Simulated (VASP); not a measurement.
# BN (Cmcm) in VASP: single point with PBE

Aim: the single point of BN with PBE.

Program: VASP 6.6.1. These are calculated values, not measurements. Logs are shortened: lines on timing, memory, paths and dates and some standing lists are left out, and cuts for length are marked.

### Step 1. The cell of the first run

The typed cell holds 4 atoms: a = 2.488 Å, b = 2.488 Å, c = 6.495 Å, α = 90.00°, β = 90.00°, γ = 120.00°.

### Step 2. Single point, PBE

File INCAR:

```
PREC = Accurate ; ENCUT = 600
EDIFF = 1E-6 ; ISMEAR = -1
SIGMA = 0.01 ; LREAL = F
LASPH = T ; NELM = 120
ALGO = Normal ; ISIF = 2
LWAVE = F ; LCHARG = F
GGA = PE ; NBANDS = 16
GGA_COMPAT = F
```

File KPOINTS:

```
regular mesh
0
Gamma
  13 13 5
```

File POSCAR:

```
BN
1.0
    2.4883437615      0.0000000000      0.0000000000
   -1.2441718807      2.1549689108      0.0000000000
    0.0000000000      0.0000000000      6.4954828762
B N
2 2
Direct
    0.3335953968      0.6664046027      0.2500000001
    0.6664046027      0.3335953968      0.7500000004
    0.3342158668      0.6657841327      0.7500000004
    0.6657841327      0.3342158668      0.2500000001
```

Potentials or basis: VASP PAW PBE potentials, release 64 (B, N).

The run is started by

```
> cat potpaw_PBE.64/B/POTCAR potpaw_PBE.64/N/POTCAR > POTCAR
> mpirun -np 1 vasp_std > vasp.out
```

OUTCAR:

```text
PREC = Accurate
   ENCUT = 600
   EDIFF = 1E-6
   ISMEAR = -1
   LREAL = F
   LASPH = T
   NELM = 120
   ISIF = 2
   GGA = PE

 ion  position               nearest neighbor table
   1  0.334  0.666  0.250-   4 1.43   4 1.44   4 1.44
   2  0.666  0.334  0.750-   3 1.43   3 1.44   3 1.44
   3  0.334  0.666  0.750-   2 1.43   2 1.44   2 1.44
   4  0.666  0.334  0.250-   1 1.43   1 1.44   1 1.44

  LATTYP: Found a hexagonal cell.
 ALAT       =     2.4883437615
 C/A-ratio  =     2.6103639604

  Lattice vectors:

 A1 = (   2.4883437615,   0.0000000000,   0.0000000000)
 A2 = (  -1.2441718807,   2.1549689108,   0.0000000000)
 A3 = (   0.0000000000,   0.0000000000,   6.4954828762)

Analysis of symmetry for initial positions (statically):
=====================================================================
 Subroutine PRICEL returns:
 Original cell was already a primitive cell.

 Routine SETGRP: Setting up the symmetry group for a
 hexagonal supercell.

 Subroutine GETGRP returns: Found  8 space group operations
 (whereof  4 operations were pure point group operations)
 out of a pool of 24 trial point group operations.

The static configuration has the point symmetry C_2h.
 The point group associated with its full space group is D_2h.

Analysis of symmetry for dynamics (positions and initial velocities):
=====================================================================
 Subroutine PRICEL returns:
 Original cell was already a primitive cell.

 Routine SETGRP: Setting up the symmetry group for a
 hexagonal supercell.

 Subroutine GETGRP returns: Found  8 space group operations
 (whereof  4 operations were pure point group operations)
 out of a pool of 24 trial point group operations.

The dynamic configuration has the point symmetry C_2h.
 The point group associated with its full space group is D_2h.

 Subroutine INISYM returns: Found  8 space group operations
 (whereof  4 operations are pure point group operations),
 and found     1 'primitive' translations

----------------------------------------------------------------------------------------

                                     Primitive cell

  volume of cell :      34.8308

  direct lattice vectors                    reciprocal lattice vectors
     2.488343761  0.000000000  0.000000000     0.401873734  0.232021909  0.000000000
    -1.244171881  2.154968911  0.000000000     0.000000000  0.464043818  0.000000000
     0.000000000  0.000000000  6.495482876     0.000000000  0.000000000  0.153953142

  length of vectors
     2.488343761  2.488343761  6.495482876     0.464043818  0.464043818  0.153953142

  position of ions in fractional coordinates (direct lattice)
     0.333595397  0.666404603  0.250000000
     0.666404603  0.333595397  0.750000000
     0.334215867  0.665784133  0.750000000
     0.665784133  0.334215867  0.250000000

  ion indices of the primitive-cell ions
   primitive index   ion index
                 1           1
                 2           2
                 3           3
                 4           4

----------------------------------------------------------------------------------------

 KPOINTS: regular mesh

Automatic generation of k-mesh.
 Grid dimensions read from file:
 generate k-points for:   13   13    5

 Generating k-lattice:

  Cartesian coordinates                     Fractional coordinates (reciprocal lattice)
     0.030913364  0.017847839  0.000000000     0.076923077  0.000000000  0.000000000
     0.000000000  0.035695678  0.000000000     0.000000000  0.076923077  0.000000000
     0.000000000  0.000000000  0.030790628     0.000000000  0.000000000  0.200000000

  Length of vectors
     0.035695678  0.035695678  0.030790628

  Shift w.r.t. Gamma in fractional coordinates (k-lattice)
     0.000000000  0.000000000  0.000000000

 Subroutine IBZKPT returns following result:
 ===========================================

 Found    147 irreducible k-points:

 Following reciprocal coordinates:
            Coordinates               Weight
  0.000000  0.000000  0.000000      1.000000
  0.076923 -0.000000  0.000000      4.000000
 -0.076923  0.076923  0.000000      2.000000
  0.153846 -0.000000  0.000000      4.000000
 -0.153846  0.153846  0.000000      2.000000
  0.230769  0.000000  0.000000      4.000000
[... 16 lines left out ...]
 -0.076923  0.384615  0.000000      4.000000
 -0.384615  0.307692  0.000000      4.000000
 [... further k-points ...]
   k-points           NKPTS =    147   k-points in BZ     NKDIM =    147   number of bands    NBANDS=     16
   number of dos      NEDOS =    301   number of ions     NIONS =      4
   total plane-waves  NPLWV =  21600
   dimension x,y,z NGX =    20 NGY =   20 NGZ =   54
   dimension x,y,z NGXF=    40 NGYF=   40 NGZF=  108
   ions per type =               2   2
   NGX,Y,Z   is equivalent  to a cutoff of  13.36, 13.36, 13.82 a.u.
   NGXF,Y,Z  is equivalent  to a cutoff of  26.72, 26.72, 27.64 a.u.
 SYSTEM =  unknown system
   PREC   = accura    normal or accurate (medium, high low for compatibility)
   ISTART =      0    job   : 0-new  1-cont  2-samecut
   ICHARG =      2    charge: 1-file 2-atom 10-const
   ISPIN  =      1    spin polarized calculation?
   LNONCOLLINEAR =      F non collinear calculations
   LSORBIT =      F    spin-orbit coupling
   LASPH  =      T    aspherical Exc in radial PAW
   ENCUT  =  600.0 eV  44.10 Ry    6.64 a.u.   4.97  4.97 12.97*2*pi/ulx,y,z
   NELM   =    120;   NELMIN=  2; NELMDL= -5     # of ELM steps
   EDIFF  = 0.1E-05   stopping-criterion for ELM
   LREAL  =      F    real-space projection
   EDIFFG = 0.1E-04   stopping-criterion for IOM
   NSW    =      0    number of steps for IOM
   IBRION =     -1    ionic relax: 0-MD 1-quasi-New 2-CG
   NFREE  =      0    steps in history (QN), initial steepest desc. (CG)
   ISIF   =      2    stress and relaxation
   ISYM   =      2    0-nonsym 1-usesym 2-fastsym
   POTIM  = 0.5000    time-step for ionic-motion
   TEBEG  =    0.0;   TEEND  =   0.0 temperature during run
   PSTRESS=    0.0 pullay stress
   NELECT =      16.0000    total number of electrons
   NUPDOWN=      -1.0000    fix difference up-down
   EMIN   =  10.00;   EMAX   =-10.00  energy-range for DOS
   EFERMI =   0.00;   METHOD = LEGACY
   ISMEAR =    -1;   SIGMA  =   0.01  broadening in eV -4-tet -1-fermi 0-gaus
   EFERMI_NEDOS =   21; number of points for ismear=-14 and -15
   IALGO  =     38    algorithm
   IMIX   =      4    mixing-type and parameters
     AMIX     =   0.40;   BMIX     =  1.00
     AMIX_MAG =   1.60;   BMIX_MAG =  1.00
  volume/ion in A,a.u.               =       8.71        58.76
  Fermi-wavevector in a.u.,A,eV,Ry     =   1.263166  2.387038 21.709310  1.595589
  Thomas-Fermi vector in A             =   2.396537
   LORBIT       =      0    0 simple, 1 ext, 2 COOP (PROOUT), +10 PAW based schemes
   GGA     = PE    functional components
   LHFCALC =     F    Hartree Fock is set to
   AEXX    =    0.0000 exact exchange contribution
   IVDW    =     0    specifies the selected vdW correction
   LEPSILON=     F    determine dielectric tensor
   LRPA    =     F    only Hartree local field effects (RPA)
 non-spin polarized calculation
  energy-cutoff  :      600.00
  volume of cell :       34.83
 maximum number of plane-waves:      1185
   NGX =  9   NGY =  9   NGZ = 25

 number of electron      15.9999998 magnetization

 Free energy of the ion-electron system (eV)
  ---------------------------------------------------
  ext. energy  EPLUGINS =         0.00000000
  ---------------------------------------------------
  free energy    TOTEN  =       -35.12078604 eV

  energy without entropy =      -35.12078604  energy(sigma->0) =      -35.12078604

 E-fermi :   2.8888     XC(G=0): -10.2555

 val. band max:        2.5872391553   @ k =   0.3077   0.3077   0.0000
 cond. band min:       6.8584300612   @ k =   0.4615   0.4615   0.0000
 fundamental gap:      4.2711909059
 Fermi energy:         2.8888082461

 k-point     1 :       0.0000    0.0000    0.0000
  band No.  band energies     occupation
      1     -15.4013      2.00000
      2     -15.0560      2.00000
      3      -3.8726      2.00000
      4      -1.5236      2.00000
      5       1.1676      2.00000
      6       1.2125      2.00000
[... 8 lines left out ...]
     15      15.2001      0.00000
     16      15.8059      0.00000

 k-point     2 :       0.0769   -0.0000    0.0000
  band No.  band energies     occupation
      1     -15.2833      2.00000
      2     -14.9425      2.00000
      3      -3.7108      2.00000
      4      -1.3794      2.00000
      5       0.7574      2.00000
      6       0.7994      2.00000
[... 8 lines left out ...]
     15      15.3560      0.00000
     16      15.5879      0.00000

 k-point     3 :      -0.0769    0.0769    0.0000
  band No.  band energies     occupation
      1     -15.2836      2.00000
      2     -14.9428      2.00000
      3      -3.7105      2.00000
      4      -1.3789      2.00000
      5       0.6899      2.00000
      6       0.7311      2.00000
[... 8 lines left out ...]
     15      15.3513      0.00000
     16      15.6172      0.00000

 k-point     4 :       0.1538   -0.0000    0.0000
  band No.  band energies     occupation
      1     -14.9347      2.00000
      2     -14.6075      2.00000
      3      -3.2305      2.00000
      4      -0.9543      2.00000
      5      -0.4939      2.00000
      6      -0.4450      2.00000
[... 8 lines left out ...]
     15      16.3417      0.00000
     16      16.5652      0.00000

 k-point     5 :      -0.1538    0.1538    0.0000
  band No.  band energies     occupation
      1     -14.9358      2.00000
      2     -14.6087      2.00000
      3      -3.2292      2.00000
      4      -0.9525      2.00000
      5      -0.5525      2.00000
      6      -0.5052      2.00000
[... 8 lines left out ...]
     15      16.2391      0.00000
     16      16.6012      0.00000

 k-point     6 :       0.2308    0.0000    0.0000
  band No.  band energies     occupation
      1     -14.3736      2.00000
      2     -14.0702      2.00000
      3      -2.4488      2.00000
      4      -2.1440      2.00000
      5      -2.0740      2.00000
      6      -0.2859      2.00000
[... 8 lines left out ...]
     15      18.2547      0.00000
     16      18.3879      0.00000
[... 267 lines left out ...]
 k-point    21 :      -0.3077    0.2308    0.0000
  band No.  band energies     occupation
      1     -13.9484      2.00000
      2     -13.6656      2.00000
      3      -3.0723      2.00000
      4      -3.0009      2.00000
      5      -1.8381      2.00000
      6      -0.8690      2.00000
[... 8 lines left out ...]
     15      18.0489      0.00000
     16      18.8136      0.00000

 k-point    22 :       0.3077    0.0769    0.0000
  band No.  band energies     occupation
      1     -13.1674      2.00000
      2     -12.9312      2.00000
      3      -4.6294      2.00000
      4      -4.5330      2.00000
      5      -1.5015      2.00000
      6      -1.4250      2.00000
[... 8 lines left out ...]
     15      18.1698      0.00000
     16      20.8635      0.00000

 k-point    23 :      -0.0769    0.3846    0.0000
  band No.  band energies     occupation
      1     -13.1692      2.00000
      2     -12.9333      2.00000
      3      -4.6303      2.00000
      4      -4.5342      2.00000
      5      -1.4977      2.00000
      6      -1.4204      2.00000
[... 8 lines left out ...]
     15      18.1751      0.00000
     16      20.8296      0.00000

 k-point    24 :      -0.3846    0.3077    0.0000
  band No.  band energies     occupation
      1     -13.1738      2.00000
      2     -12.9386      2.00000
      3      -4.6531      2.00000
      4      -4.5600      2.00000
      5      -1.4542      2.00000
      6      -1.3765      2.00000
[... 8 lines left out ...]
     15      18.1636      0.00000
     16      20.8016      0.00000

 [... further k-points ...]

------------------------ aborting loop because EDIFF is reached ----------------------------------------

  FORCE on cell =-STRESS in cart. coord.  units (eV):
  Direction    XX          YY          ZZ          XY          YZ          ZX
  --------------------------------------------------------------------------------------
  -------------------------------------------------------------------------------------
  Total        2.4349604      2.2935929      0.7823337     -0.1224279      0.0000000      0.0000000
  in kB      112.0055783    105.5028230     35.9865170     -5.6315513      0.0000000      0.0000000
  external PRESSURE =      84.4983061 kB  Pullay stress =       0.0000000 kB

 VOLUME and BASIS-vectors are now :
 -----------------------------------------------------------------------------
  energy-cutoff  :      600.00
  volume of cell :       34.83
      direct lattice vectors                 reciprocal lattice vectors
     2.488343761  0.000000000  0.000000000     0.401873734  0.232021909  0.000000000
    -1.244171881  2.154968911  0.000000000     0.000000000  0.464043818  0.000000000
     0.000000000  0.000000000  6.495482876     0.000000000  0.000000000  0.153953142

 POSITION                                       TOTAL-FORCE (eV/Angst)
 -----------------------------------------------------------------------------------
      0.00098      1.43608      1.62387        -0.187222      0.108093     -0.000000
      1.24319      0.71889      4.87161         0.187222     -0.108093      0.000000
      0.00329      1.43474      4.87161        -0.187809      0.108432     -0.000000
      1.24088      0.72022      1.62387         0.187809     -0.108432      0.000000
 -----------------------------------------------------------------------------------
    total drift:                                0.000000      0.000001      0.000000

  FREE ENERGIE OF THE ION-ELECTRON SYSTEM (eV)
  ---------------------------------------------------
  free  energy   TOTEN  =       -35.1207860368 eV

  energy  without entropy=      -35.1207860368  energy(sigma->0) =      -35.12078604
```

Run time: 73 s. Hardware: 1 thread of Intel Xeon Platinum 8259CL at 2.50GHz (Skylake/Cascade Lake), shared host; peak memory 0.21 GiB.

Results:

| Quantity | Value |
| --- | --- |
| Free energy | -35.1208 eV |
| Pressure | 8.4 GPa |
| Largest force | 0.217 eV/Å |
| Band gap on the k mesh | 4.27 eV (least direct gap 4.65 eV) |

Forces on the atoms (eV/Å):
```
B   -0.187  0.108  0.000
B    0.187 -0.108  0.000
N   -0.188  0.108  0.000
N    0.188 -0.108  0.000
```

Caveat: the stress differs along the axes, from 4 to 11 GPa; this functional lacks dispersion, which binds layers or chains, so the pressure and a relaxed spacing across them are unreliable. A k mesh can miss the band edges.
